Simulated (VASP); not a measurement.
A run of VASP 6.6.1 is set up as follows.

The input INCAR:

```
SYSTEM = EuS
PREC = Accurate
ENCUT = 600
EDIFF = 1E-8
ISMEAR = -1
SIGMA = 0.05
LREAL = .False.
LASPH = .True.
NELM = 200
ALGO = Normal
ISIF = 3
LWAVE = .False.
LCHARG = .False.
ISPIN = 2
MAGMOM = 7 0
LORBIT = 11
LMAXMIX = 6
GGA = PE
NBANDS = 22
IBRION = 6
NFREE = 2
POTIM = 0.015
NSW = 1
GGA_COMPAT = .False.
```

KPOINTS

```
Automatic mesh
0
Gamma
  6 6 6
  0 0 0
```

POSCAR

```
EuS
1.0
    0.0000000000      2.9785000000      2.9785000000
    2.9785000000      0.0000000000      2.9785000000
    2.9785000000      2.9785000000      0.0000000000
Eu S
1 1
Direct
    0.0000000000      0.0000000000      0.0000000000
    0.5000000000      0.5000000000      0.5000000000
```

Potentials or basis: VASP PAW PBE potentials, release 64 (Eu, S).

Run with:

```console
$ cat potpaw_PBE.64/Eu/POTCAR potpaw_PBE.64/S/POTCAR > POTCAR
$ mpirun -np 1 vasp_std > vasp.out
```

Problem. Estimate the elastic constants C11, C12, C44.

Solution. 104, 10, 28 GPa.

Problem. What does it give for the Voigt bulk modulus?

Solution. 41 GPa.

Problem. Predict the site moments.

Solution. Eu +6.58; S -0.07 μB.

Elastic tensor in Voigt notation (GPa, in the Cartesian axes of the cell as first typed):
```
104  10  10   0   0   0
 10 104  10   0   0   0
 10  10 104   0   0   0
  0   0   0  28   0   0
  0   0   0   0  28   0
  0   0   0   0   0  28
```

Pressure term: the cell is under a tension of 2.8 GPa (a pressure of −2.8 GPa), the mean of the first three numbers on the first "in kB" line of OUTCAR. By the convention of its IBRION = 6 tables, VASP leaves the pressure out of the nine constants of the upper-left block (C11, C12, …, C33). The slopes of stress against strain, which give the moduli and decide stability, include it. So 2.8 GPa was taken from those nine, and the others, such as C44, are unchanged. That makes C11 104 GPa in place of 107, and the Voigt bulk modulus 41 GPa in place of 44.

Caveat: the cell is under stress, which shifts elastic constants; a cell with one magnetic atom can't hold antiferromagnetic order, which such compounds often take. The state reached can hang on the start; a lower one may exist.

Timing: the PBE elastic-constant run behind this (2 atoms in its input) took 30 min of wall time on one MPI rank of AMD EPYC 9R45 (Zen 5). The host was shared with other jobs, which can slow a run.
